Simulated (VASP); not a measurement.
ZnSe:

```
Zn Se
1.0
     0.00000    2.83242    2.83242
     2.83242    0.00000    2.83242
     2.83242    2.83242    0.00000
Zn Se
1 1
Direct
  0.00000 0.00000 0.00000
  0.25000 0.25000 0.25000
```

Base run:

* Program: VASP 6.6.1
* Functional: PBE
* Potentials or basis: VASP PAW PBE potentials, release 64 (Zn, Se)
* Cutoff: 500 eV
* k mesh: 8 × 8 × 8
* Occupations: gaussian, width 0.01 eV
* Spin: no spin polarisation

Its results: band gap on the k mesh 1.30 eV; pressure 2.4 GPa.

Problem. The run is repeated on the same cell with these changes: functional from PBE to r2SCAN; cutoff from 500 eV to 550 eV; k mesh from 8 × 8 × 8 to 4 × 4 × 4. What comes out?

Solution. Band gap on the k mesh 1.86 eV; pressure 0.4 GPa.

Several settings changed at once.

Caveats: some runs use coarse meshes; the PAW data sets were made with another functional, which shifts forces and pressure a little (at least some runs).

Wall times with 2 atoms in the input: PBE single point, 38 s; r2SCAN single point, 43 s. They ran on one MPI rank of Intel Xeon Platinum 8259CL (Skylake/Cascade Lake). Launch command: `mpirun -np 1 vasp_std > vasp.out`. This isn't a like-for-like benchmark. The hosts were shared, so the times are rough.
